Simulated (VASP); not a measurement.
# Mg in VASP: single point with PBE

Aim: the single point of Mg with PBE.

Everything below comes from runs of VASP 6.6.1. Logs are shortened: lines on timing, memory, paths and dates and some standing lists are left out, and cuts for length are marked.

## Step 1: The cell of the first run

The cell holds a sublattice, 1 atom: a = 2.934 Å, b = 2.934 Å, c = 7.203 Å, α = 90.00°, β = 90.00°, γ = 120.00°.

## Step 2: Single point, PBE

INCAR

```
PREC = Accurate
ENCUT = 520
EDIFF = 1E-6
ISMEAR = 0
SIGMA = 0.1
LREAL = F
LASPH = T
NELM = 120
ALGO = Normal
ISIF = 2
LWAVE = F
LCHARG = T
GGA = PE
LELF = T
LVHAR = T
NBANDS = 7
GGA_COMPAT = F
```

KPOINTS

```
Automatic mesh
0
Gamma
  15 15 6
```

POSCAR

```
Mg
1.0
    2.9340148199      0.0000000000      0.0000000000
   -1.4670074099      2.5409313691      0.0000000000
    0.0000000000      0.0000000000      7.2025377400
Mg
1
Direct
    0.0000000000      0.0000000000      0.0000000000
```

Potentials or basis: VASP PAW PBE potentials, release 64 (Mg).

Launch:

```bash
cat potpaw_PBE.64/Mg/POTCAR > POTCAR
mpirun -np 1 vasp_std > vasp.out
```

OUTCAR:

```text
PREC = Accurate
   ENCUT = 520
   EDIFF = 1E-6
   ISMEAR = 0
   LREAL = F
   LASPH = T
   NELM = 120
   ISIF = 2
   GGA = PE

 ion  position               nearest neighbor table
   1  0.000  0.000  0.000-

  LATTYP: Found a hexagonal cell.
 ALAT       =     2.9340148199
 C/A-ratio  =     2.4548402725

  Lattice vectors:

 A1 = (   2.9340148199,   0.0000000000,   0.0000000000)
 A2 = (  -1.4670074099,   2.5409313691,   0.0000000000)
 A3 = (   0.0000000000,   0.0000000000,   7.2025377400)

Analysis of symmetry for initial positions (statically):
=====================================================================
 Subroutine PRICEL returns:
 Original cell was already a primitive cell.

 Routine SETGRP: Setting up the symmetry group for a
 hexagonal supercell.

 Subroutine GETGRP returns: Found 24 space group operations
 (whereof 24 operations were pure point group operations)
 out of a pool of 24 trial point group operations.

The static configuration has the point symmetry D_6h.

Analysis of symmetry for dynamics (positions and initial velocities):
=====================================================================
 Subroutine PRICEL returns:
 Original cell was already a primitive cell.

 Routine SETGRP: Setting up the symmetry group for a
 hexagonal supercell.

 Subroutine GETGRP returns: Found 24 space group operations
 (whereof 24 operations were pure point group operations)
 out of a pool of 24 trial point group operations.

The dynamic configuration has the point symmetry D_6h.

 Subroutine INISYM returns: Found 24 space group operations
 (whereof 24 operations are pure point group operations),
 and found     1 'primitive' translations

----------------------------------------------------------------------------------------

                                     Primitive cell

  volume of cell :      53.6959

  direct lattice vectors                    reciprocal lattice vectors
     2.934014820  0.000000000  0.000000000     0.340829908  0.196778239  0.000000000
    -1.467007410  2.540931369  0.000000000     0.000000000  0.393556478  0.000000000
     0.000000000  0.000000000  7.202537740     0.000000000  0.000000000  0.138839953

  length of vectors
     2.934014820  2.934014820  7.202537740     0.393556478  0.393556478  0.138839953

  position of ions in fractional coordinates (direct lattice)
[... 70 lines left out ...]
   ICHARG =      2    charge: 1-file 2-atom 10-const
   ISPIN  =      1    spin polarized calculation?
   LNONCOLLINEAR =      F non collinear calculations
   LSORBIT =      F    spin-orbit coupling
   LASPH  =      T    aspherical Exc in radial PAW
   ENCUT  =  520.0 eV  38.22 Ry    6.18 a.u.   5.46  5.46 13.39*2*pi/ulx,y,z
   NELM   =    120;   NELMIN=  2; NELMDL= -5     # of ELM steps
   EDIFF  = 0.1E-05   stopping-criterion for ELM
   LREAL  =      F    real-space projection
   EDIFFG = 0.1E-04   stopping-criterion for IOM
   NSW    =      0    number of steps for IOM
   IBRION =     -1    ionic relax: 0-MD 1-quasi-New 2-CG
   NFREE  =      0    steps in history (QN), initial steepest desc. (CG)
   ISIF   =      2    stress and relaxation
   ISYM   =      2    0-nonsym 1-usesym 2-fastsym
   POTIM  = 0.5000    time-step for ionic-motion
   TEBEG  =    0.0;   TEEND  =   0.0 temperature during run
   PSTRESS=    0.0 pullay stress
   NELECT =       2.0000    total number of electrons
   NUPDOWN=      -1.0000    fix difference up-down
   EMIN   =  10.00;   EMAX   =-10.00  energy-range for DOS
   EFERMI =   0.00;   METHOD = LEGACY
   ISMEAR =     0;   SIGMA  =   0.10  broadening in eV -4-tet -1-fermi 0-gaus
   EFERMI_NEDOS =   21; number of points for ismear=-14 and -15
   IALGO  =     38    algorithm
   IMIX   =      4    mixing-type and parameters
     AMIX     =   0.40;   BMIX     =  1.00
     AMIX_MAG =   1.60;   BMIX_MAG =  1.00
  volume/ion in A,a.u.               =      53.70       362.36
  Fermi-wavevector in a.u.,A,eV,Ry     =   0.546728  1.033166  4.066936  0.298911
  Thomas-Fermi vector in A             =   1.576665
   LORBIT       =      0    0 simple, 1 ext, 2 COOP (PROOUT), +10 PAW based schemes
   GGA     = PE    functional components
   LHFCALC =     F    Hartree Fock is set to
   AEXX    =    0.0000 exact exchange contribution
   IVDW    =     0    specifies the selected vdW correction
   LEPSILON=     F    determine dielectric tensor
   LRPA    =     F    only Hartree local field effects (RPA)
 non-spin polarized calculation
 Gauss-broadening in eV      SIGMA  =   0.10
  energy-cutoff  :      520.00
  volume of cell :       53.70
 maximum number of plane-waves:      1515
 NGX is ok and might be reduce to    24
   NGX = 11   NGY = 11   NGZ = 27

 number of electron       2.0000000 magnetization

 Free energy of the ion-electron system (eV)
  ---------------------------------------------------
  ext. energy  EPLUGINS =         0.00000000
  ---------------------------------------------------
  free energy    TOTEN  =        -0.88764187 eV

  energy without entropy =       -0.88462289  energy(sigma->0) =       -0.88613238

 E-fermi :  -0.8802     XC(G=0):  -5.1126

 val. band max:       -0.9273884282   @ k =   0.1333   0.0667   0.5000
 cond. band min:      -0.8747825536   @ k =   0.1333   0.0000   0.0000
 fundamental gap:      0.0526058746
 Fermi energy:        -0.8801922078

 k-point     1 :       0.0000    0.0000    0.0000
  band No.  band energies     occupation
      1      -6.1176      2.00000
      2      -1.2676      2.00000
      3       1.4089      0.00000
      4       8.0672      0.00000
      5       8.2907      0.00000
      6      13.7081      0.00000
      7      13.7081      0.00000
[... 221 lines left out ...]
 k-point    24 :       0.4000    0.2000    0.0000
  band No.  band energies     occupation
      1      -0.4000      0.00000
      2       0.6979      0.00000
      3       4.8371      0.00000
      4       4.8932      0.00000
      5       4.9720      0.00000
      6       7.8650      0.00000
      7       8.3148      0.00000

 [... further k-points ...]
[... 5 lines left out ...]
  --------------------------------------------------------------------------------------
  -------------------------------------------------------------------------------------
  Total        0.8917044      0.8917044     -0.0272831      0.0000000      0.0000000      0.0000000
  in kB       26.6066810     26.6066810     -0.8140747      0.0000000      0.0000000      0.0000000
  external PRESSURE =      17.4664291 kB  Pullay stress =       0.0000000 kB

 VOLUME and BASIS-vectors are now :
 -----------------------------------------------------------------------------
  energy-cutoff  :      520.00
  volume of cell :       53.70
      direct lattice vectors                 reciprocal lattice vectors
     2.934014820  0.000000000  0.000000000     0.340829908  0.196778239  0.000000000
    -1.467007410  2.540931369  0.000000000     0.000000000  0.393556478  0.000000000
     0.000000000  0.000000000  7.202537740     0.000000000  0.000000000  0.138839953

 POSITION                                       TOTAL-FORCE (eV/Angst)
 -----------------------------------------------------------------------------------
      0.00000      0.00000      0.00000         0.000000      0.000000      0.000000
 -----------------------------------------------------------------------------------
    total drift:                                0.000000      0.000000      0.000000

  FREE ENERGIE OF THE ION-ELECTRON SYSTEM (eV)
  ---------------------------------------------------
  free  energy   TOTEN  =        -0.8876418662 eV

  energy  without entropy=       -0.8846228851  energy(sigma->0) =       -0.88613238
```

stdout:

```text
POSCAR found type information on POSCAR Mg
 POSCAR found :  1 types and       1 ions
 scaLAPACK will be used
 LDA part: xc-table for (Slater+PW92), standard interpolation
 POSCAR, INCAR and KPOINTS ok, starting setup
 FFT: planning ... GRIDC
 FFT: planning ... GRID_SOFT
 FFT: planning ... GRID
 WAVECAR not read
 entering main loop
```

Run time: 29 s. Hardware: 1 thread of Intel Xeon Platinum 8259CL at 2.50GHz (Skylake/Cascade Lake), shared host; peak memory 0.19 GiB.

What came out:

* Free energy: -0.8876 eV
* Pressure: 1.7 GPa
* Band gap on the k mesh: zero (bands 1 and 2 overlap by 2.34 eV)

Levels at points of the mesh, in eV from the Fermi level:
```csv
k point,band 1,band 2,band 3,band 4
"(0.00, 0.00, 0.00)",-5.24,-0.39,2.29,8.95
"(0.00, 0.00, 0.50)",-5.22,-0.74,4.43,4.59
```

The gap in the log of VASP goes by the Fermi energy; the results here count the filled bands.